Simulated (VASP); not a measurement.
# B17N18 (a cell with a defect) in VASP: notebook, part 2 of 3

VASP 6.6.1. The steps go on from the part before.

## Step 3: Single point, PBE

The input, INCAR:

```
PREC = Accurate
ENCUT = 520
EDIFF = 1E-6
ISMEAR = -1
SIGMA = 0.01
LREAL = Auto
LASPH = True
NELM = 120
ALGO = Normal
ISIF = 2
LWAVE = False
LCHARG = False
GGA = PE
NELECT = 144.0
NBANDS = 94
GGA_COMPAT = False
```

The input, KPOINTS:

```
Automatic mesh
0
Gamma
  1 1 1
  0.25 0.25 0.25
```

The input, POSCAR:

```
B17N18
1.0
    7.4650312809      0.0000000000      0.0000000000
   -3.7325156404      6.4649067293      0.0000000000
    0.0000000000      0.0000000000      6.4954828800
B N
17 18
Direct
    0.1207600844      0.2267408165      0.2526084983
    0.2149051803      0.1034200015      0.6870178609
    0.1198323927      0.5604488322      0.2604658417
    0.2223482453      0.4502262233      0.7143741807
    0.1200361537      0.8963925212      0.2606655438
    0.2129053147      0.7747917467      0.7591638537
    0.4502453716      0.2247221662      0.3587528708
    0.5418856364      0.1061539752      0.7030680228
    0.4553597669      0.5597062537      0.2747463097
    0.4554191632      0.8964587733      0.2599919641
    0.5421023456      0.7702053236      0.7405677020
    0.7842480218      0.2263139663      0.2587223569
    0.8805902194      0.1086360629      0.7336839542
    0.7823374576      0.5585500995      0.2669679865
    0.8757966535      0.4475553180      0.7677193511
    0.7860781888      0.8937870212      0.2474384853
    0.8769432404      0.7670061660      0.7800925454
    0.1050252215      0.2197152115      0.7040687828
    0.2291618443      0.1166819529      0.2654564150
    0.1025162953      0.5521343008      0.7546463087
    0.2306807694      0.4500066370      0.2561468879
    0.1044464151      0.8894479217      0.7564687857
    0.2307890776      0.7836973542      0.2644757605
    0.4200115982      0.1809515793      0.5998102150
    0.5652181221      0.1161649088      0.2755439650
    0.4341548356      0.5627995783      0.6888265154
    0.5648302363      0.4508847199      0.2901394478
    0.4360905625      0.8902519220      0.7652672040
    0.5641009279      0.7832501156      0.2490815269
    0.7672408590      0.2203601216      0.7301366026
    0.8967459478      0.1167697035      0.2389145277
    0.7750279188      0.5548454878      0.8159354375
    0.8975894391      0.4499529884      0.2658467103
    0.7705256355      0.8872681598      0.7555693056
    0.8967662239      0.7833288475      0.2566247782
```

Potentials or basis: VASP PAW PBE potentials, release 64 (B, N).

Run with:

```
cat potpaw_PBE.64/B/POTCAR potpaw_PBE.64/N/POTCAR > POTCAR
mpirun -np 1 vasp_std > vasp.out
```

OUTCAR:

```text
PREC = Accurate
   ENCUT = 520
   EDIFF = 1E-6
   ISMEAR = -1
   LREAL = Auto
   LASPH = True
   NELM = 120
   ISIF = 2
   GGA = PE
   NELECT = 144.0

 ion  position               nearest neighbor table
   1  0.121  0.227  0.253-  19 1.41  21 1.44  31 1.45
   2  0.215  0.103  0.687-  24 1.45  22 1.46  18 1.47
   3  0.120  0.560  0.260-  21 1.43  33 1.44  23 1.44
   4  0.222  0.450  0.714-  26 1.38  20 1.46  18 1.49
   5  0.120  0.896  0.261-  19 1.42  35 1.44  23 1.44
   6  0.213  0.775  0.759-  20 1.44  22 1.44  28 1.44
   7  0.450  0.225  0.359-  27 1.53  25 1.54  19 1.55  24 1.59
   8  0.542  0.106  0.703-  24 1.45  28 1.45  30 1.47
   9  0.455  0.560  0.275-  27 1.41  29 1.45  21 1.46
  10  0.455  0.896  0.260-  25 1.42  29 1.44  23 1.45
  11  0.542  0.770  0.741-  26 1.38  28 1.47  34 1.48
  12  0.784  0.226  0.259-  25 1.42  31 1.44  33 1.45
  13  0.881  0.109  0.734-  34 1.44  30 1.46  18 1.46
[... 10 lines left out ...]
  24  0.420  0.181  0.600-   8 1.45   2 1.45   7 1.59
  25  0.565  0.116  0.276-  12 1.42  10 1.42   7 1.54
  26  0.434  0.563  0.689-   4 1.38  11 1.38
  27  0.565  0.451  0.290-  14 1.41   9 1.41   7 1.53
  28  0.436  0.890  0.765-   6 1.44   8 1.45  11 1.47
  29  0.564  0.783  0.249-  16 1.44  10 1.44   9 1.45
  30  0.767  0.220  0.730-  13 1.46   8 1.47  15 1.49
  31  0.897  0.117  0.239-  12 1.44  16 1.44   1 1.45
  32  0.775  0.555  0.816-  15 1.38  17 1.39
  33  0.898  0.450  0.266-   3 1.44  12 1.45  14 1.45
  34  0.771  0.887  0.756-  13 1.44  17 1.47  11 1.48
  35  0.897  0.783  0.257-  16 1.43   5 1.44  14 1.45

  LATTYP: Found a hexagonal cell.
 ALAT       =     7.4650312809
 C/A-ratio  =     0.8701213211

  Lattice vectors:

 A1 = (   7.4650312809,   0.0000000000,   0.0000000000)
 A2 = (  -3.7325156404,   6.4649067293,   0.0000000000)
 A3 = (   0.0000000000,   0.0000000000,   6.4954828800)

Analysis of symmetry for initial positions (statically):
=====================================================================
 Subroutine PRICEL returns:
 Original cell was already a primitive cell.

 Routine SETGRP: Setting up the symmetry group for a
 hexagonal supercell.

 Subroutine GETGRP returns: Found  1 space group operations
 (whereof  1 operations were pure point group operations)
 out of a pool of 24 trial point group operations.

The static configuration has the point symmetry C_1 .

Analysis of symmetry for dynamics (positions and initial velocities):
=====================================================================
 Subroutine PRICEL returns:
 Original cell was already a primitive cell.

 Routine SETGRP: Setting up the symmetry group for a
 hexagonal supercell.

 Subroutine GETGRP returns: Found  1 space group operations
 (whereof  1 operations were pure point group operations)
 out of a pool of 24 trial point group operations.

The dynamic configuration has the point symmetry C_1 .

 Subroutine INISYM returns: Found  1 space group operations
 (whereof  1 operations are pure point group operations),
 and found     1 'primitive' translations

----------------------------------------------------------------------------------------

[... 110 lines left out ...]

 Found      6 irreducible k-points:

 Following reciprocal coordinates:
            Coordinates               Weight
  0.250000  0.250000  0.250000      2.000000
 -0.250000  0.500000  0.250000      2.000000
  0.500000  0.250000  0.250000      2.000000
 -0.250000 -0.250000  0.250000      2.000000
  0.250000  0.500000  0.250000      2.000000
  0.500000 -0.250000  0.250000      2.000000
   k-points           NKPTS =      6   k-points in BZ     NKDIM =      6   number of bands    NBANDS=     94
   number of dos      NEDOS =    301   number of ions     NIONS =     35
   total plane-waves  NPLWV = 150528
   dimension x,y,z NGX =    56 NGY =   56 NGZ =   48
   dimension x,y,z NGXF=   112 NGYF=  112 NGZF=   96
   ions per type =              17  18
   NGX,Y,Z   is equivalent  to a cutoff of  12.47, 12.47, 12.29 a.u.
   NGXF,Y,Z  is equivalent  to a cutoff of  24.94, 24.94, 24.57 a.u.
 SYSTEM =  unknown system
   PREC   = accura    normal or accurate (medium, high low for compatibility)
   ISTART =      0    job   : 0-new  1-cont  2-samecut
   ICHARG =      2    charge: 1-file 2-atom 10-const
   ISPIN  =      1    spin polarized calculation?
   LNONCOLLINEAR =      F non collinear calculations
   LSORBIT =      F    spin-orbit coupling
   LASPH  =      T    aspherical Exc in radial PAW
   ENCUT  =  520.0 eV  38.22 Ry    6.18 a.u.  13.88 13.88 12.08*2*pi/ulx,y,z
   NELM   =    120;   NELMIN=  2; NELMDL= -5     # of ELM steps
   EDIFF  = 0.1E-05   stopping-criterion for ELM
   LREAL  =      T    real-space projection
   EDIFFG = 0.1E-04   stopping-criterion for IOM
   NSW    =      0    number of steps for IOM
   IBRION =     -1    ionic relax: 0-MD 1-quasi-New 2-CG
   NFREE  =      0    steps in history (QN), initial steepest desc. (CG)
   ISIF   =      2    stress and relaxation
   ISYM   =      2    0-nonsym 1-usesym 2-fastsym
   POTIM  = 0.5000    time-step for ionic-motion
   TEBEG  =    0.0;   TEEND  =   0.0 temperature during run
   PSTRESS=    0.0 pullay stress
   NELECT =     144.0000    total number of electrons
   NUPDOWN=      -1.0000    fix difference up-down
   EMIN   =  10.00;   EMAX   =-10.00  energy-range for DOS
   EFERMI =   0.00;   METHOD = LEGACY
   ISMEAR =    -1;   SIGMA  =   0.01  broadening in eV -4-tet -1-fermi 0-gaus
   EFERMI_NEDOS =   21; number of points for ismear=-14 and -15
   IALGO  =     38    algorithm
   IMIX   =      4    mixing-type and parameters
     AMIX     =   0.40;   BMIX     =  1.00
     AMIX_MAG =   1.60;   BMIX_MAG =  1.00
  volume/ion in A,a.u.               =       8.96        60.44
  Fermi-wavevector in a.u.,A,eV,Ry     =   1.263166  2.387038 21.709310  1.595589
  Thomas-Fermi vector in A             =   2.396537
   LORBIT       =      0    0 simple, 1 ext, 2 COOP (PROOUT), +10 PAW based schemes
   GGA     = PE    functional components
   LHFCALC =     F    Hartree Fock is set to
   AEXX    =    0.0000 exact exchange contribution
   IVDW    =     0    specifies the selected vdW correction
   LEPSILON=     F    determine dielectric tensor
   LRPA    =     F    only Hartree local field effects (RPA)
 non-spin polarized calculation
  energy-cutoff  :      520.00
  volume of cell :      313.48
 maximum number of plane-waves:      8452
   NGX = 27   NGY = 27   NGZ = 25

 number of electron     143.9999995 magnetization

 Free energy of the ion-electron system (eV)
  ---------------------------------------------------
  ext. energy  EPLUGINS =         0.00000000
  ---------------------------------------------------
  free energy    TOTEN  =      -289.00828389 eV

  energy without entropy =     -289.00828389  energy(sigma->0) =     -289.00828389

 E-fermi :   4.8066     XC(G=0): -10.2912

 val. band max:        4.5510742024   @ k =   0.2500   0.5000   0.2500
 cond. band min:       6.5512793804   @ k =  -0.2500  -0.2500   0.2500
 fundamental gap:      2.0002051780
 Fermi energy:         4.8066249168

 k-point     1 :       0.2500    0.2500    0.2500
  band No.  band energies     occupation
      1     -15.6337      2.00000
      2     -15.1800      2.00000
      3     -14.9673      2.00000
      4     -14.4516      2.00000
      5     -14.0275      2.00000
      6     -13.7276      2.00000
[... 511 lines left out ...]
     83       9.1696      0.00000
     84       9.5099      0.00000
 [bands above 84 left out]

------------------------ aborting loop because EDIFF is reached ----------------------------------------

  FORCE on cell =-STRESS in cart. coord.  units (eV):
  Direction    XX          YY          ZZ          XY          YZ          ZX
  --------------------------------------------------------------------------------------
  -------------------------------------------------------------------------------------
  Total       37.9782179     35.6657753     28.5153417     -0.5593744     -0.1585133     -0.2686962
  in kB      194.1063871    182.2875102    145.7416980     -2.8589585     -0.8101605     -1.3733042
  external PRESSURE =     174.0451984 kB  Pullay stress =       0.0000000 kB

 VOLUME and BASIS-vectors are now :
 -----------------------------------------------------------------------------
  energy-cutoff  :      520.00
  volume of cell :      313.48
      direct lattice vectors                 reciprocal lattice vectors
     7.465031281  0.000000000  0.000000000     0.133957912  0.077340636  0.000000000
    -3.732515640  6.464906729  0.000000000     0.000000000  0.154681273  0.000000000
     0.000000000  0.000000000  6.495482880     0.000000000  0.000000000  0.153953142

 POSITION                                       TOTAL-FORCE (eV/Angst)
 -----------------------------------------------------------------------------------
      0.05516      1.46586      1.64081        -0.176171      0.052703     -0.013914
      1.21826      0.66860      4.46251         0.011156     -0.028303      0.018261
     -1.19733      3.62325      1.69185        -0.179248      0.097805      0.011561
     -0.02064      2.91067      4.64021         0.256608      0.018617     -0.121498
     -2.44973      5.79509      1.69315        -0.194271      0.055756     -0.030982
     -1.30258      5.00896      4.93114         0.144131     -0.032954      0.039029
[... 27 lines left out ...]
      2.44026      5.73611      4.90779        -0.151755      0.015054     -0.008376
      3.77060      5.06415      1.66690         0.201732     -0.087903     -0.046801
 -----------------------------------------------------------------------------------
    total drift:                               -0.004447      0.002463      0.000471

  FREE ENERGIE OF THE ION-ELECTRON SYSTEM (eV)
  ---------------------------------------------------
  free  energy   TOTEN  =      -289.0082838861 eV

  energy  without entropy=     -289.0082838861  energy(sigma->0) =     -289.00828389
```

Wall time 5 min (1 thread of Intel Xeon (Emerald Rapids), shared host); peak memory 0.42 GiB.

What came out:

- Free energy: -289.0083 eV
- Largest force: 0.285 eV/Å

Forces on the atoms (eV/Å):
```
B   -0.176  0.053 -0.014
B    0.011 -0.028  0.018
B   -0.179  0.098  0.012
B    0.257  0.019 -0.121
B   -0.194  0.056 -0.031
B    0.144 -0.033  0.039
B   -0.116  0.050  0.032
B    0.101 -0.068  0.036
B   -0.138  0.088 -0.025
B   -0.226  0.082  0.024
B    0.233 -0.116 -0.021
B   -0.189  0.131  0.040
B    0.199  0.013  0.019
B   -0.162  0.124 -0.058
B    0.176  0.088 -0.007
B   -0.144  0.083 -0.004
B    0.042 -0.011 -0.027
N   -0.124 -0.106  0.071
N    0.149 -0.087  0.052
N   -0.252  0.017  0.036
N    0.141 -0.065  0.007
N   -0.061  0.066 -0.006
N    0.155 -0.070 -0.002
N   -0.015  0.036 -0.021
N    0.144 -0.054 -0.081
N   -0.139 -0.002  0.096
N    0.145 -0.057  0.033
N   -0.198  0.080 -0.047
N    0.197 -0.116  0.040
N   -0.156  0.020 -0.092
N    0.222 -0.086  0.027
N   -0.051 -0.029  0.028
N    0.154 -0.101  0.004
N   -0.152  0.015 -0.008
N    0.202 -0.088 -0.047
```

Caveat: the cell carries a net charge on a neutralising background, which shifts energy and pressure; the cell is charged against a uniform background, so pressure and absolute levels hang on convention.

(Continued in part 3 of 3.)
